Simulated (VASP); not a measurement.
# EuS (Fm-3m) in VASP: single point with PBE+D4+U

Aim: the single point of EuS with PBE+D4+U.

All numbers are computed with VASP 6.6.1; they aren't measurements. Logs are shortened: lines on timing, memory, paths and dates and some standing lists are left out, and cuts for length are marked.

## 1. The cell of the first run

Symmetry: Fm-3m, No. 225, cubic system. The conventional cell has a = 5.957 Å, b = 5.957 Å, c = 5.957 Å, α = 90.00°, β = 90.00°, γ = 90.00°. Within 3.9 Å of Eu (site symmetry m-3m) lie 6 S at 2.98 Å. Within 3.9 Å of S (site symmetry m-3m) lie 6 Eu at 2.98 Å.

## 2. Single point, PBE+D4+U, collinear spin, ferromagnetic start

INCAR

```
  PREC = Accurate
  ENCUT = 600
  EDIFF = 1E-6
  ISMEAR = 0
  SIGMA = 0.05
  LREAL = F
  LASPH = T
  NELM = 200
  ALGO = Normal
  ISIF = 2
  LWAVE = F
  LCHARG = T
  ISPIN = 2
  MAGMOM = 7 0
  LORBIT = 11
  LMAXMIX = 6
  LDAU = T
  LDAUTYPE = 2
  LDAUL = 3 -1
  LDAUU = 6 0
  LDAUJ = 0 0
  LDAUPRINT = 1
  GGA = PE
  IVDW = 13
  LELF = T
  LVHAR = T
  NBANDS = 22
  GGA_COMPAT = F
```

KPOINTS

```
regular mesh
0
Gamma
  8 8 8
```

POSCAR

```
EuS
1.0
    0.0000000000      2.9785018670      2.9785018670
    2.9785018670      0.0000000000      2.9785018670
    2.9785018670      2.9785018670      0.0000000000
Eu S
1 1
Direct
    0.5000000000      0.5000000000      0.5000000000
    0.0000000000      0.0000000000      0.0000000000
```

Potentials or basis: VASP PAW PBE potentials, release 64 (Eu, S).

The run is started by

```
cat potpaw_PBE.64/Eu/POTCAR potpaw_PBE.64/S/POTCAR > POTCAR
mpirun -np 1 vasp_std > vasp.out
```

OUTCAR:

```text
PREC = Accurate
   ENCUT = 600
   EDIFF = 1E-6
   ISMEAR = 0
   LREAL = F
   LASPH = T
   NELM = 200
   ISIF = 2
   ISPIN = 2
   LORBIT = 11
   GGA = PE
   IVDW = 13

 ion  position               nearest neighbor table
   1  0.500  0.500  0.500-   2 2.98   2 2.98   2 2.98   2 2.98   2 2.98   2 2.98
   2  0.000  0.000  0.000-   1 2.98   1 2.98   1 2.98   1 2.98   1 2.98   1 2.98

  LATTYP: Found a face centered cubic cell.
 ALAT       =     5.9570037340

  Lattice vectors:

 A1 = (   0.0000000000,   2.9785018670,   2.9785018670)
 A2 = (   2.9785018670,   0.0000000000,   2.9785018670)
 A3 = (   2.9785018670,   2.9785018670,   0.0000000000)

Analysis of symmetry for initial positions (statically):
=====================================================================
 Subroutine PRICEL returns:
 Original cell was already a primitive cell.

 Routine SETGRP: Setting up the symmetry group for a
 face centered cubic supercell.

 Subroutine GETGRP returns: Found 48 space group operations
 (whereof 48 operations were pure point group operations)
 out of a pool of 48 trial point group operations.

The static configuration has the point symmetry O_h .

Analysis of symmetry for dynamics (positions and initial velocities):
=====================================================================
 Subroutine PRICEL returns:
 Original cell was already a primitive cell.

 Routine SETGRP: Setting up the symmetry group for a
 face centered cubic supercell.

 Subroutine GETGRP returns: Found 48 space group operations
 (whereof 48 operations were pure point group operations)
 out of a pool of 48 trial point group operations.

The dynamic configuration has the point symmetry O_h .

Analysis of structural, dynamic, and magnetic symmetry:
=====================================================================
 Subroutine PRICEL returns:
 Original cell was already a primitive cell.

 Routine SETGRP: Setting up the symmetry group for a
 face centered cubic supercell.

 Subroutine GETGRP returns: Found 48 space group operations
 (whereof 48 operations were pure point group operations)
 out of a pool of 48 trial point group operations.

The overall configuration has the point symmetry O_h .

 Subroutine INISYM returns: Found 48 space group operations
 (whereof 48 operations are pure point group operations),
 and found     1 'primitive' translations

----------------------------------------------------------------------------------------

                                     Primitive cell

  volume of cell :      52.8474

  direct lattice vectors                    reciprocal lattice vectors
     0.000000000  2.978501867  2.978501867    -0.167869628  0.167869628  0.167869628
     2.978501867  0.000000000  2.978501867     0.167869628 -0.167869628  0.167869628
     2.978501867  2.978501867  0.000000000     0.167869628  0.167869628 -0.167869628

  length of vectors
     4.212237736  4.212237736  4.212237736     0.290758725  0.290758725  0.290758725

  position of ions in fractional coordinates (direct lattice)
[... 115 lines left out ...]
 Gauss-broadening in eV      SIGMA  =   0.05
  energy-cutoff  :      600.00
  volume of cell :       52.85
 maximum number of plane-waves:      1807
 NGX is ok and might be reduce to    36

atom =   1  type =  1  l = 3

 onsite density matrix

spin component  1

  0.9748  0.0000 -0.0010  0.0000  0.0000  0.0000  0.0000
  0.0000  0.9754  0.0000 -0.0000 -0.0000 -0.0000 -0.0000
 -0.0010  0.0000  0.9753 -0.0000 -0.0000 -0.0000 -0.0000
  0.0000 -0.0000 -0.0000  0.9740 -0.0000  0.0000 -0.0000
  0.0000 -0.0000 -0.0000 -0.0000  0.9753 -0.0000  0.0010
  0.0000 -0.0000 -0.0000  0.0000 -0.0000  0.9760 -0.0000
  0.0000 -0.0000 -0.0000 -0.0000  0.0010 -0.0000  0.9748

spin component  2

  0.0018 -0.0000  0.0009 -0.0000 -0.0000 -0.0000  0.0000
 -0.0000  0.0000  0.0000 -0.0000  0.0000 -0.0000  0.0000
  0.0009  0.0000  0.0014  0.0000 -0.0000  0.0000  0.0000
 -0.0000 -0.0000  0.0000  0.0025  0.0000 -0.0000  0.0000
 -0.0000  0.0000 -0.0000  0.0000  0.0014 -0.0000 -0.0009
 -0.0000 -0.0000  0.0000 -0.0000 -0.0000  0.0007  0.0000
  0.0000  0.0000  0.0000  0.0000 -0.0009  0.0000  0.0018

 occupancies and eigenvectors

  o =  0.0000  v =  0.0000  0.0000  0.0000  0.0000  0.0000  0.0000  0.0000  0.0000  1.0000 -0.0000 -0.0000 -0.0000  0.0000 -0.0000      0.0000  0.0000  0.0000  0.0000  0.0000  0.0000  0.0000  0.0000  0.0000  0.0000  0.0000  0.0000  0.0000  0.0000
  o =  0.0007  v =  0.0000  0.0000  0.0000  0.0000  0.0000  0.0000  0.0000  0.6124 -0.0000 -0.7906  0.0000  0.0012  0.0058  0.0009      0.0000  0.0000  0.0000  0.0000  0.0000  0.0000  0.0000  0.0000  0.0000  0.0000  0.0000  0.0000  0.0000  0.0000
  o =  0.0007  v =  0.0000  0.0000  0.0000  0.0000  0.0000  0.0000  0.0000 -0.0010  0.0000  0.0012 -0.0000  0.7906  0.0019  0.6124      0.0000  0.0000  0.0000  0.0000  0.0000  0.0000  0.0000  0.0000  0.0000  0.0000  0.0000  0.0000  0.0000  0.0000
  o =  0.0007  v =  0.0000  0.0000  0.0000  0.0000  0.0000  0.0000  0.0000 -0.0035 -0.0000  0.0046  0.0000 -0.0015  1.0000 -0.0012      0.0000  0.0000  0.0000  0.0000  0.0000  0.0000  0.0000  0.0000  0.0000  0.0000  0.0000  0.0000  0.0000  0.0000
  o =  0.0025  v =  0.0000  0.0000  0.0000  0.0000  0.0000  0.0000  0.0000 -0.7906  0.0000 -0.6124  0.0004 -0.0010 -0.0000  0.0013      0.0000  0.0000  0.0000  0.0000  0.0000  0.0000  0.0000  0.0000  0.0000  0.0000  0.0000  0.0000  0.0000  0.0000
  o =  0.0025  v =  0.0000  0.0000  0.0000  0.0000  0.0000  0.0000  0.0000  0.0013 -0.0000  0.0010 -0.0009 -0.6124  0.0000  0.7906      0.0000  0.0000  0.0000  0.0000  0.0000  0.0000  0.0000  0.0000  0.0000  0.0000  0.0000  0.0000  0.0000  0.0000
  o =  0.0025  v =  0.0000  0.0000  0.0000  0.0000  0.0000  0.0000  0.0000 -0.0003 -0.0000 -0.0002 -1.0000  0.0005  0.0000 -0.0007      0.0000  0.0000  0.0000  0.0000  0.0000  0.0000  0.0000  0.0000  0.0000  0.0000  0.0000  0.0000  0.0000  0.0000
  o =  0.9740  v =  0.0000  0.0000 -0.0000  0.0380 -0.6119 -0.0000  0.7900  0.0000  0.0000  0.0000  0.0000  0.0000  0.0000  0.0000      0.0000  0.0000  0.0000  0.0000  0.0000  0.0000  0.0000  0.0000  0.0000  0.0000  0.0000  0.0000  0.0000  0.0000
  o =  0.9740  v = -0.7906  0.0000 -0.6124  0.0000  0.0000  0.0000  0.0000  0.0000  0.0000  0.0000  0.0000  0.0000  0.0000  0.0000      0.0000  0.0000  0.0000  0.0000  0.0000  0.0000  0.0000  0.0000  0.0000  0.0000  0.0000  0.0000  0.0000  0.0000
  o =  0.9740  v =  0.0000 -0.0000  0.0000  0.9993  0.0233  0.0000 -0.0300  0.0000  0.0000  0.0000  0.0000  0.0000  0.0000  0.0000      0.0000  0.0000  0.0000  0.0000  0.0000  0.0000  0.0000  0.0000  0.0000  0.0000  0.0000  0.0000  0.0000  0.0000
  o =  0.9754  v =  0.0000 -1.0000 -0.0000 -0.0000 -0.0000 -0.0000 -0.0000  0.0000  0.0000  0.0000  0.0000  0.0000  0.0000  0.0000      0.0000  0.0000  0.0000  0.0000  0.0000  0.0000  0.0000  0.0000  0.0000  0.0000  0.0000  0.0000  0.0000  0.0000
  o =  0.9760  v =  0.0000 -0.0000  0.0000 -0.0000  0.0520  0.9978  0.0403  0.0000  0.0000  0.0000  0.0000  0.0000  0.0000  0.0000      0.0000  0.0000  0.0000  0.0000  0.0000  0.0000  0.0000  0.0000  0.0000  0.0000  0.0000  0.0000  0.0000  0.0000
  o =  0.9760  v = -0.6124 -0.0000  0.7906 -0.0000 -0.0000 -0.0000 -0.0000  0.0000  0.0000  0.0000  0.0000  0.0000  0.0000  0.0000      0.0000  0.0000  0.0000  0.0000  0.0000  0.0000  0.0000  0.0000  0.0000  0.0000  0.0000  0.0000  0.0000  0.0000
  o =  0.9760  v =  0.0000  0.0000 -0.0000  0.0000 -0.7889  0.0658 -0.6110  0.0000  0.0000  0.0000  0.0000  0.0000  0.0000  0.0000      0.0000  0.0000  0.0000  0.0000  0.0000  0.0000  0.0000  0.0000  0.0000  0.0000  0.0000  0.0000  0.0000  0.0000

 number of electron      22.9999997 magnetization       6.9999997

 Free energy of the ion-electron system (eV)
  ---------------------------------------------------
  ext. energy  EPLUGINS =         0.00000000
  ---------------------------------------------------
  free energy    TOTEN  =       -19.14215356 eV

  energy without entropy =      -19.14215356  energy(sigma->0) =      -19.14215356

 E-fermi :   3.4386     XC(G=0):  -9.5548

 val. band max:        3.2320898908   @ k =   0.0000   0.0000   0.0000
 cond. band min:       3.6518730182   @ k =   0.5000   0.5000   0.0000
 fundamental gap:      0.4197831274
 Fermi energy:         3.4385712565

 spin component 1

 k-point     1 :       0.0000    0.0000    0.0000
  band No.  band energies     occupation
      1     -36.3957      1.00000
      2     -15.2784      1.00000
      3     -15.2784      1.00000
      4     -15.2784      1.00000
      5      -9.1608      1.00000
      6       1.2569      1.00000
[... 1193 lines left out ...]
     21      13.3248      0.00000
     22      13.4835      0.00000

 [... further k-points ...]

------------------------ aborting loop because EDIFF is reached ----------------------------------------

  DFT-D4 for vdW energy calculation

  Edisp (eV):   -0.57533

  FORCE on cell =-STRESS in cart. coord.  units (eV):
  Direction    XX          YY          ZZ          XY          YZ          ZX
  --------------------------------------------------------------------------------------
  -------------------------------------------------------------------------------------
  Total      -0.25077    -0.25077    -0.25077     0.00000    -0.00000     0.00000
  in kB      -7.60265    -7.60265    -7.60265     0.00000    -0.00000     0.00000
  external pressure =       -7.60 kB  Pullay stress =        0.00 kB

 VOLUME and BASIS-vectors are now :
 -----------------------------------------------------------------------------
  energy-cutoff  :      600.00
  volume of cell :       52.85
      direct lattice vectors                 reciprocal lattice vectors
     0.000000000  2.978501867  2.978501867    -0.167869628  0.167869628  0.167869628
     2.978501867  0.000000000  2.978501867     0.167869628 -0.167869628  0.167869628
     2.978501867  2.978501867  0.000000000     0.167869628  0.167869628 -0.167869628

 POSITION                                       TOTAL-FORCE (eV/Angst)
 -----------------------------------------------------------------------------------
      2.97850      2.97850      2.97850         0.000000      0.000000      0.000000
      0.00000      0.00000      0.00000         0.000000     -0.000000     -0.000000
 -----------------------------------------------------------------------------------
    total drift:                                0.000000      0.000000      0.000000

  FREE ENERGIE OF THE ION-ELECTRON SYSTEM (eV)
  ---------------------------------------------------
  free  energy   TOTEN  =       -19.7174807756 eV

  energy  without entropy=      -19.7174807756  energy(sigma->0) =      -19.71748078

 total charge

# of ion       s       p       d       f       tot
--------------------------------------------------
    1        2.029   5.789   0.244   6.827  14.890
    2        1.317   2.451   0.000   0.000   3.768
--------------------------------------------------
tot          3.346   8.240   0.244   6.827  18.658

 magnetization (x)

# of ion       s       p       d       f       tot
--------------------------------------------------
    1       -0.016  -0.118   0.045   6.809   6.721
    2       -0.006  -0.056   0.000   0.000  -0.062
--------------------------------------------------
tot         -0.022  -0.174   0.045   6.809   6.659
```

It took 1.8 min on 1 thread of Intel Xeon Platinum 8375C at 2.90GHz (Ice Lake), shared host; peak memory 0.29 GiB.

What came out:

| Quantity | Value |
| --- | --- |
| Free energy | -19.7175 eV |
| Pressure | -0.8 GPa |
| Band gap on the k mesh | 0.42 eV (least direct gap 0.69 eV) |
| Net moment | 7.00 μB per cell |
| Site moments | Eu +6.72; S -0.06 μB |
| Valence electrons inside the program's atomic spheres | Eu 14.89; S 3.77 |
| Dispersion energy per atom | -0.288 eV |

Levels at points of the mesh, in eV from the valence-band top:
Spin up:
```csv
k point,band 12,band 13,band 14,band 15,band 16,band 17,band 18,band 19
"(0.00, 0.00, 0.00)",-0.57,0.00,0.00,0.00,2.04,2.35,2.35,2.35
"(0.50, 0.00, 0.00)",-0.60,-0.60,-0.58,-0.57,4.10,4.53,5.01,5.01
"(0.50, 0.50, 0.00)",-0.62,-0.59,-0.27,-0.27,0.42,4.40,4.46,5.85
```
Spin down:
```tsv
k point	band 5	band 6	band 7	band 8	band 9	band 10	band 11	band 12
(0.00, 0.00, 0.00)	-12.40	-1.49	-1.49	-1.49	2.49	3.00	3.00	3.00
(0.50, 0.00, 0.00)	-11.37	-4.08	-2.67	-2.67	4.25	5.21	5.99	5.99
(0.50, 0.50, 0.00)	-12.07	-2.65	-1.86	-1.86	0.94	5.07	5.25	6.79
```

Eigenvalues of the final occupation matrices:
```tsv
site	spin	trace	eigenvalues
site 1 f	1	6.83	0.97 0.97 0.97 0.98 0.98 0.98 0.98
site 1 f	2	0.01	0.00 0.00 0.00 0.00 0.00 0.00 0.00
```

Caveat: spin-orbit coupling is left out, which moves the levels of the heavy elements; a cell with one magnetic atom can't hold antiferromagnetic order, which such compounds often take. A k mesh can miss the band edges.
